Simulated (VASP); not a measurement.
# HfN (F222) in VASP: further runs

Runs on HfN. Level: LDA. Tasks: single point.

All numbers are computed with VASP 6.6.1; they aren't measurements. Logs are shortened: lines on timing, memory, paths and dates and some standing lists are left out, and cuts for length are marked.

## Step 1: The cell of the first run

The structure is orthorhombic, space group F222 (No. 22). The conventional cell has a = 4.419 Å, b = 4.910 Å, c = 5.401 Å, α = 90.00°, β = 90.00°, γ = 90.00°. Within 2.8 Å of Hf (site symmetry 222) lie 4 N at 2.13 Å. Within 2.8 Å of N (site symmetry 222) lie 4 Hf at 2.13 Å.

## Step 2: Single point, LDA (strain -0.1000 x Voigt [1, -1, 0, 0, 0, 0])

The input, INCAR:

```
PREC = Accurate ; ENCUT = 520
EDIFF = 1E-6 ; ISMEAR = 0
SIGMA = 0.15 ; LREAL = F
LASPH = T ; NELM = 60
ALGO = Normal ; ISIF = 2
LWAVE = F ; LCHARG = F
NBANDS = 14
```

The input, KPOINTS:

```
regular mesh
0
Gamma
  16 16 16
```

The input, POSCAR:

```
HfN
1.0
    0.0000000000      2.7003042000      2.4548220000
    2.2093398000      0.0000000000      2.4548220000
    2.2093398000      2.7003042000      0.0000000000
Hf N
1 1
Direct
    0.0000000000      0.0000000000      0.0000000000
    0.7500000000      0.7500000000      0.7500000000
```

Potentials or basis: VASP PAW LDA potentials, release 64 (Hf_pv, N).

On the command line:

```console
> cat potpaw_LDA.64/Hf_pv/POTCAR potpaw_LDA.64/N/POTCAR > POTCAR
> mpirun -np 1 vasp_std > vasp.out
```

OUTCAR:

```text
PREC = Accurate
   ENCUT = 520
   EDIFF = 1E-6
   ISMEAR = 0
   LREAL = F
   LASPH = T
   NELM = 60
   ISIF = 2

 ion  position               nearest neighbor table
   1  0.000  0.000  0.000-   2 2.13   2 2.13   2 2.13   2 2.13
   2  0.750  0.750  0.750-   1 2.13   1 2.13   1 2.13   1 2.13

  LATTYP: Found a face centered orthorhombic cell.
 ALAT       =     4.4186796000
 B/A-ratio  =     1.1111111111
 C/A-ratio  =     1.2222222222

  Lattice vectors:

 A1 = (   0.0000000000,   2.7003042000,  -2.4548220000)
 A2 = (   2.2093398000,   2.7003042000,   0.0000000000)
 A3 = (   2.2093398000,   0.0000000000,  -2.4548220000)

Analysis of symmetry for initial positions (statically):
=====================================================================
 Subroutine PRICEL returns:
 Original cell was already a primitive cell.

 Routine SETGRP: Setting up the symmetry group for a
 face centered orthorhombic supercell.

 Subroutine GETGRP returns: Found  4 space group operations
 (whereof  4 operations were pure point group operations)
 out of a pool of  8 trial point group operations.

The static configuration has the point symmetry D_2 .

Analysis of symmetry for dynamics (positions and initial velocities):
=====================================================================
 Subroutine PRICEL returns:
 Original cell was already a primitive cell.

 Routine SETGRP: Setting up the symmetry group for a
 face centered orthorhombic supercell.

 Subroutine GETGRP returns: Found  4 space group operations
 (whereof  4 operations were pure point group operations)
 out of a pool of  8 trial point group operations.

The dynamic configuration has the point symmetry D_2 .

 Subroutine INISYM returns: Found  4 space group operations
 (whereof  4 operations are pure point group operations),
 and found     1 'primitive' translations

----------------------------------------------------------------------------------------

                                     Primitive cell

  volume of cell :      29.2904

  direct lattice vectors                    reciprocal lattice vectors
     0.000000000  2.700304200  2.454822000    -0.226311951  0.185164323  0.203680756
     2.209339800  0.000000000  2.454822000     0.226311951 -0.185164323  0.203680756
     2.209339800  2.700304200  0.000000000     0.226311951  0.185164323 -0.203680756

  length of vectors
     3.649355261  3.302625229  3.488957599     0.356354846  0.356354846  0.356354846

  position of ions in fractional coordinates (direct lattice)
     0.000000000  0.000000000  0.000000000
     0.750000000  0.750000000  0.750000000

  ion indices of the primitive-cell ions
   primitive index   ion index
                 1           1
                 2           2

----------------------------------------------------------------------------------------

 KPOINTS: regular mesh

Automatic generation of k-mesh.
 Grid dimensions read from file:
 generate k-points for:   16   16   16

 Generating k-lattice:

  Cartesian coordinates                     Fractional coordinates (reciprocal lattice)
    -0.014144497  0.011572770  0.012730047     0.062500000  0.000000000  0.000000000
     0.014144497 -0.011572770  0.012730047    -0.000000000  0.062500000 -0.000000000
     0.014144497  0.011572770 -0.012730047     0.000000000  0.000000000  0.062500000

  Length of vectors
     0.022272178  0.022272178  0.022272178

  Shift w.r.t. Gamma in fractional coordinates (k-lattice)
     0.000000000  0.000000000  0.000000000

 Subroutine IBZKPT returns following result:
 ===========================================

 Found    621 irreducible k-points:

 Following reciprocal coordinates:
            Coordinates               Weight
  0.000000  0.000000  0.000000      1.000000
  0.062500  0.000000 -0.000000      8.000000
  0.125000  0.000000 -0.000000      8.000000
  0.187500  0.000000 -0.000000      8.000000
  0.250000  0.000000 -0.000000      8.000000
  0.312500  0.000000 -0.000000      8.000000
[... 16 lines left out ...]
 -0.125000  0.062500  0.000000      8.000000
 -0.062500  0.062500  0.000000      4.000000
 [... further k-points ...]
   k-points           NKPTS =    621   k-points in BZ     NKDIM =    621   number of bands    NBANDS=     14
   number of dos      NEDOS =    301   number of ions     NIONS =      2
   total plane-waves  NPLWV =  21952
   dimension x,y,z NGX =    28 NGY =   28 NGZ =   28
   dimension x,y,z NGXF=    56 NGYF=   56 NGZF=   56
   ions per type =               1   1
   NGX,Y,Z   is equivalent  to a cutoff of  12.76, 14.09, 13.34 a.u.
   NGXF,Y,Z  is equivalent  to a cutoff of  25.51, 28.19, 26.68 a.u.
 SYSTEM =  unknown system
   PREC   = accura    normal or accurate (medium, high low for compatibility)
   ISTART =      0    job   : 0-new  1-cont  2-samecut
   ICHARG =      2    charge: 1-file 2-atom 10-const
   ISPIN  =      1    spin polarized calculation?
   LNONCOLLINEAR =      F non collinear calculations
   LSORBIT =      F    spin-orbit coupling
   LASPH  =      T    aspherical Exc in radial PAW
   ENCUT  =  520.0 eV  38.22 Ry    6.18 a.u.   6.79  6.14  6.49*2*pi/ulx,y,z
   NELM   =     60;   NELMIN=  2; NELMDL= -5     # of ELM steps
   EDIFF  = 0.1E-05   stopping-criterion for ELM
   LREAL  =      F    real-space projection
[... 7 lines left out ...]
   TEBEG  =    0.0;   TEEND  =   0.0 temperature during run
   PSTRESS=    0.0 pullay stress
   NELECT =      15.0000    total number of electrons
   NUPDOWN=      -1.0000    fix difference up-down
   EMIN   =  10.00;   EMAX   =-10.00  energy-range for DOS
   EFERMI =   0.00;   METHOD = LEGACY
   ISMEAR =     0;   SIGMA  =   0.15  broadening in eV -4-tet -1-fermi 0-gaus
   EFERMI_NEDOS =   21; number of points for ismear=-14 and -15
   IALGO  =     38    algorithm
   IMIX   =      4    mixing-type and parameters
     AMIX     =   0.40;   BMIX     =  1.00
     AMIX_MAG =   1.60;   BMIX_MAG =  1.00
  volume/ion in A,a.u.               =      14.65        98.83
  Fermi-wavevector in a.u.,A,eV,Ry     =   1.309775  2.475117 23.340954  1.715512
  Thomas-Fermi vector in A             =   2.440351
   LORBIT       =      0    0 simple, 1 ext, 2 COOP (PROOUT), +10 PAW based schemes
   GGA     = CA    functional components
   LHFCALC =     F    Hartree Fock is set to
   AEXX    =    0.0000 exact exchange contribution
   IVDW    =     0    specifies the selected vdW correction
   LEPSILON=     F    determine dielectric tensor
   LRPA    =     F    only Hartree local field effects (RPA)
 non-spin polarized calculation
 Gauss-broadening in eV      SIGMA  =   0.15
  energy-cutoff  :      520.00
  volume of cell :       29.29
 maximum number of plane-waves:       803
   NGX = 13   NGY = 13   NGZ = 13

 number of electron      15.0000001 magnetization

 Free energy of the ion-electron system (eV)
  ---------------------------------------------------
  ext. energy  EPLUGINS =         0.00000000
  ---------------------------------------------------
  free energy    TOTEN  =       -22.77138383 eV

  energy without entropy =      -22.76212717  energy(sigma->0) =      -22.76675550

 E-fermi :   5.6936     XC(G=0): -11.5704

 val. band max:        5.6850410598   @ k =  -0.3750   0.2500   0.0625
 cond. band min:       5.6942111690   @ k =   0.1875   0.1250   0.0625
 fundamental gap:      0.0091701092
 Fermi energy:         5.6936161683

 k-point     1 :       0.0000    0.0000    0.0000
  band No.  band energies     occupation
      1     -25.2891      2.00000
      2     -25.2681      2.00000
      3     -25.2475      2.00000
      4     -10.2459      2.00000
      5       0.1084      2.00000
      6       0.4607      2.00000
      7       0.6413      2.00000
      8       4.8178      2.00000
      9       6.8879      0.00000
     10       8.7673      0.00000
     11      10.5096      0.00000
     12      12.1293      0.00000
     13      13.4839      0.00000
     14      17.0579      0.00000

 k-point     2 :       0.0625    0.0000   -0.0000
  band No.  band energies     occupation
      1     -25.3013      2.00000
      2     -25.2738      2.00000
      3     -25.2547      2.00000
      4     -10.1957      2.00000
      5       0.0869      2.00000
      6       0.4315      2.00000
      7       0.6371      2.00000
      8       5.0075      2.00000
      9       6.8930      0.00000
     10       8.6649      0.00000
     11      10.5900      0.00000
     12      12.1647      0.00000
     13      13.4330      0.00000
     14      17.0566      0.00000

 k-point     3 :       0.1250    0.0000   -0.0000
  band No.  band energies     occupation
      1     -25.3514      2.00000
      2     -25.2836      2.00000
      3     -25.2655      2.00000
      4     -10.0548      2.00000
      5      -0.0429      2.00000
      6       0.3924      2.00000
      7       0.7076      2.00000
      8       5.4590      1.97304
      9       6.9612      0.00000
     10       8.4378      0.00000
     11      10.7335      0.00000
     12      12.2124      0.00000
     13      13.3307      0.00000
     14      17.0277      0.00000
[... 324 lines left out ...]
 k-point    23 :      -0.1250    0.0625    0.0000
  band No.  band energies     occupation
      1     -25.3829      2.00000
      2     -25.2919      2.00000
      3     -25.2758      2.00000
      4      -9.9526      2.00000
      5      -0.1611      2.00000
      6       0.4116      2.00000
      7       0.7527      2.00000
      8       5.7228      0.78333
      9       6.9959      0.00000
     10       8.4900      0.00000
     11      10.8500      0.00000
     12      12.2110      0.00000
     13      13.2141      0.00000
     14      16.6071      0.00000

 k-point    24 :      -0.0625    0.0625    0.0000
  band No.  band energies     occupation
      1     -25.3264      2.00000
      2     -25.2811      2.00000
      3     -25.2618      2.00000
      4     -10.1151      2.00000
      5      -0.0015      2.00000
      6       0.4488      2.00000
      7       0.6309      2.00000
      8       5.2916      1.99985
      9       6.8703      0.00000
     10       8.6396      0.00000
     11      10.7408      0.00000
     12      12.1771      0.00000
     13      13.3277      0.00000
     14      17.0524      0.00000

 [... further k-points ...]

------------------------ aborting loop because EDIFF is reached ----------------------------------------

  FORCE on cell =-STRESS in cart. coord.  units (eV):
  Direction    XX          YY          ZZ          XY          YZ          ZX
  --------------------------------------------------------------------------------------
  -------------------------------------------------------------------------------------
  Total        0.3343702     -4.4805269     -1.2465441      0.0000000      0.0000000      0.0000000
  in kB       18.2899682   -245.0837198    -68.1856549      0.0000000      0.0000000      0.0000000
  external PRESSURE =     -98.3264688 kB  Pullay stress =       0.0000000 kB

 VOLUME and BASIS-vectors are now :
 -----------------------------------------------------------------------------
  energy-cutoff  :      520.00
  volume of cell :       29.29
      direct lattice vectors                 reciprocal lattice vectors
     0.000000000  2.700304200  2.454822000    -0.226311951  0.185164323  0.203680756
     2.209339800  0.000000000  2.454822000     0.226311951 -0.185164323  0.203680756
     2.209339800  2.700304200  0.000000000     0.226311951  0.185164323 -0.203680756

 POSITION                                       TOTAL-FORCE (eV/Angst)
 -----------------------------------------------------------------------------------
      0.00000      0.00000      0.00000        -0.000000      0.000000      0.000000
      3.31401      4.05046      3.68223         0.000000     -0.000000     -0.000000
 -----------------------------------------------------------------------------------
    total drift:                                0.000000     -0.000000     -0.000000

  FREE ENERGIE OF THE ION-ELECTRON SYSTEM (eV)
  ---------------------------------------------------
  free  energy   TOTEN  =       -22.7713838268 eV

  energy  without entropy=      -22.7621271738  energy(sigma->0) =      -22.76675550
```

Wall time 4.8 min (1 thread of Intel Xeon Platinum 8375C at 2.90GHz (Ice Lake), shared host); peak memory 0.36 GiB.

Results:

```yaml
Free_energy: -22.7714 eV
Pressure: -9.8 GPa
Band_gap_on_the_k_mesh: zero (an odd number of electrons rules out a gap without spin polarisation)
```

Caveat: the cell differs from its parent crystal (strain -0.1000 x Voigt [1, -1, 0, 0, 0, 0]); the stress differs along the axes, from -25 to 2 GPa; spin-orbit coupling is left out, which moves the levels of the heavy elements; an odd number of electrons without spin polarisation forces a metal; a magnetic or distorted state may lie lower.

## Step 3: Single point, LDA (strain +0.0875 x Voigt [1, -1, 0, 0, 0, 0])

The input, INCAR:

```
SYSTEM = HfN
ALGO     = Normal         ! electronic algorithm
EDIFF    = 1E-6           ! SCF threshold, eV
ENCUT    = 520            ! plane-wave cutoff, eV
ISIF     = 2              ! what is computed and relaxed
ISMEAR   = 0              ! smearing method
LASPH    = .True.         ! aspherical terms in the spheres
LCHARG   = .False.        ! write CHGCAR
LREAL    = .False.        ! projectors in reciprocal space
LWAVE    = .False.        ! write WAVECAR
NBANDS   = 14             ! bands
NELM     = 100            ! most SCF steps
PREC     = Accurate       ! precision mode
SIGMA    = 0.15           ! smearing width, eV
```

The input, KPOINTS:

```
k-points
0
Gamma
  16 16 16
  0 0 0
```

The input, POSCAR:

```
HfN
1.0
    0.0000000000      2.2400250750      2.4548220000
    2.6696189250      0.0000000000      2.4548220000
    2.6696189250      2.2400250750      0.0000000000
Hf N
1 1
Direct
    0.0000000000      0.0000000000      0.0000000000
    0.7500000000      0.7500000000      0.7500000000
```

Potentials or basis: VASP PAW LDA potentials, release 64 (Hf_pv, N).

On the command line:

```console
> cat potpaw_LDA.64/Hf_pv/POTCAR potpaw_LDA.64/N/POTCAR > POTCAR
> mpirun -np 1 vasp_std > vasp.out
```

Run time: 5.5 min. Hardware: 1 thread of Intel Xeon Platinum 8375C at 2.90GHz (Ice Lake), shared host; peak memory 0.36 GiB.

It converged, with:

* Free energy: -22.8250 eV
* Pressure: -9.9 GPa
* Band gap on the k mesh: zero (an odd number of electrons rules out a gap without spin polarisation)

Stress tensor (GPa, compression positive):
```
-23.23   0.00   0.00
  0.00   1.02   0.00
  0.00   0.00  -7.36
```

Levels at points of the mesh, in eV from the Fermi level:
| k point | band 5 | band 6 | band 7 | band 8 | band 9 | band 10 | band 11 | band 12 |
| --- | --- | --- | --- | --- | --- | --- | --- | --- |
| (0.00, 0.00, 0.00) | -5.59 | -5.29 | -5.12 | -0.81 | 1.27 | 2.97 | 5.03 | 6.45 |
| (0.50, 0.00, 0.00) | -5.74 | -5.22 | -4.44 | 1.32 | 2.50 | 3.00 | 3.77 | 5.27 |
| (0.50, 0.50, 0.00) | -6.96 | -3.97 | -3.38 | -1.07 | 1.25 | 4.58 | 4.63 | 4.90 |
| (0.50, 0.00, 0.50) | -6.73 | -3.95 | -3.69 | -0.48 | 1.83 | 4.25 | 4.36 | 4.81 |
| (0.00, 0.50, 0.50) | -7.13 | -3.46 | -3.18 | -1.60 | 1.59 | 4.11 | 4.44 | 4.53 |

Caveat: the cell differs from its parent crystal (strain +0.0875 x Voigt [1, -1, 0, 0, 0, 0]); the stress differs along the axes, from -23 to 1 GPa; spin-orbit coupling is left out, which moves the levels of the heavy elements; an odd number of electrons without spin polarisation forces a metal; a magnetic or distorted state may lie lower.

## Step 4: Single point, LDA (strain -0.0500 x Voigt [1, -1, 0, 0, 0, 0])

The input, INCAR:

```
SYSTEM = HfN
PREC     = Accurate       ! precision mode
ENCUT    = 520            ! plane-wave cutoff, eV
EDIFF    = 1E-6           ! SCF threshold, eV
ISMEAR   = 0              ! smearing method
SIGMA    = 0.15           ! smearing width, eV
LREAL    = .False.        ! projectors in reciprocal space
LASPH    = .True.         ! aspherical terms in the spheres
NELM     = 60             ! most SCF steps
ALGO     = Normal         ! electronic algorithm
ISIF     = 2              ! what is computed and relaxed
LWAVE    = .False.        ! write WAVECAR
LCHARG   = .False.        ! write CHGCAR
GGA      = CA             ! functional
NBANDS   = 14             ! bands
```

The input, KPOINTS:

```
regular mesh
0
Gamma
  16 16 16
  0 0 0
```

The input, POSCAR:

```
HfN
1.0
    0.0000000000      2.5775631000      2.4548220000
    2.3320809000      0.0000000000      2.4548220000
    2.3320809000      2.5775631000      0.0000000000
Hf N
1 1
Direct
    0.0000000000      0.0000000000      0.0000000000
    0.7500000000      0.7500000000      0.7500000000
```

On the command line:

```console
> cat potpaw_LDA.64/Hf_pv/POTCAR potpaw_LDA.64/N/POTCAR > POTCAR
> mpirun -np 1 vasp_std > vasp.out
```

Run time: 5.1 min. Hardware: 1 thread of Intel Xeon Platinum 8375C at 2.90GHz (Ice Lake), shared host; peak memory 0.36 GiB.

It converged, with:

```yaml
Free_energy: -22.9532 eV
Pressure: -9.9 GPa
Band_gap_on_the_k_mesh: zero (an odd number of electrons rules out a gap without spin polarisation)
```

Stress tensor (GPa, compression positive):
```
 -2.86   0.00   0.00
  0.00 -17.96   0.00
  0.00   0.00  -8.88
```

Levels at points of the mesh, in eV from the Fermi level:
| k point | band 4 | band 5 | band 6 | band 7 | band 8 | band 9 | band 10 | band 11 | band 12 | band 13 |
| --- | --- | --- | --- | --- | --- | --- | --- | --- | --- | --- |
| (0.00, 0.00, 0.00) | -15.94 | -5.57 | -5.41 | -5.30 | -0.69 | 1.58 | 2.63 | 5.69 | 6.50 | 7.26 |
| (0.50, 0.00, 0.00) | -14.81 | -5.71 | -5.09 | -4.64 | 1.44 | 2.56 | 2.77 | 4.01 | 5.21 | 5.46 |
| (0.50, 0.50, 0.00) | -14.41 | -6.94 | -3.79 | -3.45 | -1.11 | 1.75 | 4.19 | 4.53 | 4.74 | 10.03 |
| (0.50, 0.00, 0.50) | -14.37 | -7.04 | -3.52 | -3.36 | -1.42 | 1.85 | 4.00 | 4.53 | 4.54 | 9.09 |
| (0.00, 0.50, 0.50) | -14.49 | -6.82 | -3.81 | -3.65 | -0.77 | 2.04 | 3.99 | 4.50 | 4.69 | 11.00 |

Caveat: the cell differs from its parent crystal (strain -0.0500 x Voigt [1, -1, 0, 0, 0, 0]); the stress differs along the axes, from -18 to -3 GPa; spin-orbit coupling is left out, which moves the levels of the heavy elements; an odd number of electrons without spin polarisation forces a metal; a magnetic or distorted state may lie lower.

## Step 5: Overview

| cell | gap on the mesh (eV) | pressure (GPa) |
| --- | --- | --- |
| a = 3.649, b = 3.303, c = 3.489 Å, angles 64.9, 55.1, 60.0°, 2 atoms | none | -9.8 |
| a = 3.323, b = 3.627, c = 3.485 Å, angles 55.7, 64.3, 60.0°, 2 atoms | none | -9.9 |
| a = 3.559, b = 3.386, c = 3.476 Å, angles 62.5, 57.5, 60.0°, 2 atoms | none | -9.9 |

Alike in all rows: task single point; level LDA; potentials or basis VASP PAW LDA potentials, release 64 (Hf_pv, N); no spin polarisation; k mesh 16 × 16 × 16; cutoff (eV) 520; smearing gaussian 0.15 eV.

Caveats: spin-orbit coupling is left out, which moves the levels of the heavy elements; an odd number of electrons without spin polarisation forces a metal; a magnetic or distorted state may lie lower; the stress differs along the axes, from -25 to 2 GPa (at least some runs); the stress differs along the axes, from -23 to 1 GPa (at least some runs); the stress differs along the axes, from -18 to -3 GPa (at least some runs).

Total energies depend on the potentials used, so only differences within one code and one set of settings carry meaning.
